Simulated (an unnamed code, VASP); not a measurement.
Two plane-wave programs on Cu

```
Cu
1.0
     2.89018    0.00000    0.00000
     0.00000    2.89018    0.00000
     0.00000    0.00000    2.66561
Cu
2
Direct
  0.00000 0.00000 0.00000
  0.50000 0.50000 0.50000
```

Change from the starting cell: strain along c alone, the other axes held, atoms relaxed: -2.0 %.

Alike in both runs: task single point; functional PBEsol; k mesh 18 × 18 × 20; occupations gaussian, width 0.1 eV; no spin polarisation.

```csv
,VASP,unnamed code
version,VASP 6.6.1,unnamed code
potentials or method,"VASP PAW PBE potentials, release 64 (Cu)","scalar-relativistic, plane waves, PAW"
plane-wave cutoff (eV),520,420
valence electrons in the cell,22,38
```

The unnamed code gave:

- gap on the k mesh at the Fermi level (eV): none
- pressure (GPa): 3.6
- traceless stress, the component that is largest in VASP (GPa): 0.30

**Question.** What did VASP give for the same quantities?

**Answer.** gap on the k mesh at the Fermi level (eV): none; pressure (GPa): 5.3; traceless stress, the component that is largest in VASP (GPa): 0.32.

VASP's potentials were made for PBE, not for PBEsol. A gap of «none» marks a metal or a gap that the smearing closes. The functional is the same, so the differences come from potentials, cutoffs and numerics. VASP's potentials hold 22 valence electrons a cell and the unnamed code's 38, so a difference there can come from the potentials and not from the codes.

Cost of the runs:

- unnamed code: 14 s of wall time on 1 thread of an Arm Neoverse V1, started by `dft run input.yaml --threads 1 --pin off --max-ram 2560MiB --backend cpu --events-out ev --progress --plain --runs-dir out`.

Each time is that of a single run on a shared host, so it is rough. A time includes anything else that the run computed. The unnamed code was a development build.
